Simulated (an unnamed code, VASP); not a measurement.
# C: VASP beside the unnamed code

```xyz
10
Lattice="1.2534 0.7237 10.6261 -1.2534 0.7237 10.6261 0.0000 -1.4473 10.6261" Properties=species:S:1:pos:R:3 pbc="T T T"
C     0.0000    0.0000    0.7913
C     0.0000    0.0000   31.0870
C     0.0000    0.0000    3.4648
C     0.0000    0.0000   28.4134
C     0.0000    0.0000    5.0484
C     0.0000    0.0000   26.8298
C     0.0000    0.0000   11.9500
C     0.0000    0.0000   19.9282
C     0.0000    0.0000   13.5584
C     0.0000    0.0000   18.3198
```

Change from the starting cell: strain +0.0300 x Voigt [0, 0, 1, 0, 0, 0], atoms carried along.

Alike in both runs: task single point; functional PBEsol; k mesh 12 × 12 × 12; occupations gaussian, width 0.05 eV; no spin polarisation.

|  | VASP | unnamed code |
| --- | --- | --- |
| version | VASP 6.6.1 | unnamed code |
| potentials or method | VASP PAW PBE potentials, release 64 (C) | scalar-relativistic, plane waves, PAW |
| plane-wave cutoff (eV) | 800 | 420 |
| valence electrons in the cell | 40 | 40 |

```csv
,VASP,unnamed code,unnamed code less VASP
gap on the k mesh at the Fermi level (eV),4.44,4.44,+0.002
least direct gap on the mesh (eV),4.67,4.67,+0.001
pressure (GPa),-11.8,-12.2,-0.36
"traceless stress, the component that is largest in VASP (GPa)",-22.04,-21.92,+0.120
rms of the force components (eV/Å),0.014,0.016,+0.0016
```

VASP's potentials were made for PBE, not for PBEsol. Atom by atom the forces differ by 0.003 eV/Å (rms over components). With one functional, cell and mesh, what is left measures potentials, basis and numerics.

How long it took:

|  | VASP | unnamed code |
| --- | --- | --- |
| wall time | not given | 12 s |
| run on | 8 cores (one MPI rank each) | 2 threads |
| processor | Intel Xeon 6975P-C (Granite Rapids) | Intel Xeon at 2.7 GHz |
| launch command | `mpirun -np 8 vasp_std > vasp.out` | `dft run input.yaml --threads 2 --pin off --max-ram 5120MiB --backend cpu --events-out ev --progress --plain --runs-dir out` |

Each run was timed once on a host shared with other jobs, which can slow it. A time includes anything else that the run computed. The unnamed code was a development build. These times show the scale of the cost.
